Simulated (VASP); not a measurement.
SnGe: single point with PBEsol

The system is SnGe.

```
CELL_PARAMETERS angstrom
3.26975 -3.26975 0.00000
0.00000 0.00000 6.53950
-2.89179 -2.89179 0.00000
ATOMIC_POSITIONS crystal
Ge 0.99815 0.00089 0.99016
Ge 0.51414 0.75993 0.97190
Sn 0.00259 0.26505 0.43876
Sn 0.49088 0.49364 0.45619
```

```json
{
  "Program": "VASP 6.6.1",
  "Task": "single point",
  "Functional": "PBEsol",
  "Potentials or basis": "VASP PAW PBE potentials, release 64 (Ge_d, Sn_d)",
  "Cutoff": "410 eV",
  "k mesh": "4 × 3 × 4",
  "Occupations": "fermi-dirac, width 0.05 eV",
  "Spin": "no spin polarisation"
}
```

- Pressure: -1.6 GPa
- Largest force: 1.983 eV/Å
- Band gap on the k mesh: zero (bands 28 and 29 overlap by 0.97 eV)

Forces in eV/Å, atoms in the order of the input:
```
Ge   1.154  0.831 -1.381
Ge   0.017  0.398  0.954
Sn  -1.308 -0.542 -0.560
Sn   0.136 -0.688  0.987
```

Stress tensor (GPa, compression positive):
```
-0.54  3.18 -0.74
 3.18 -0.50 -1.61
-0.74 -1.61 -3.78
```

Levels at points of the mesh, in eV from the Fermi level:
| k point | band 25 | band 26 | band 27 | band 28 | band 29 | band 30 | band 31 | band 32 |
| --- | --- | --- | --- | --- | --- | --- | --- | --- |
| (0.00, 0.00, 0.00) | -1.53 | -1.51 | -0.50 | -0.03 | 0.37 | 0.79 | 1.65 | 1.74 |
| (0.50, 0.00, 0.00) | -3.27 | -3.19 | -0.39 | -0.34 | 2.25 | 2.42 | 3.80 | 3.86 |
| (0.00, 0.00, 0.50) | -3.38 | -2.94 | -1.46 | -1.02 | 0.65 | 1.39 | 2.95 | 3.25 |
| (0.50, 0.00, 0.50) | -2.68 | -2.57 | -2.51 | -2.41 | 0.13 | 0.37 | 1.02 | 1.26 |

It took 94 s on 1 thread of Intel Xeon 8481C, on a shared host, peak memory 0.23 GiB.

Caveat: the k points lie up to 0.38 Å⁻¹ apart, too coarse for converged energies and pressures of a metal; the PAW data sets were made with another functional, which shifts forces and pressure a little; spin-orbit coupling is left out, which moves the levels of the heavy elements.
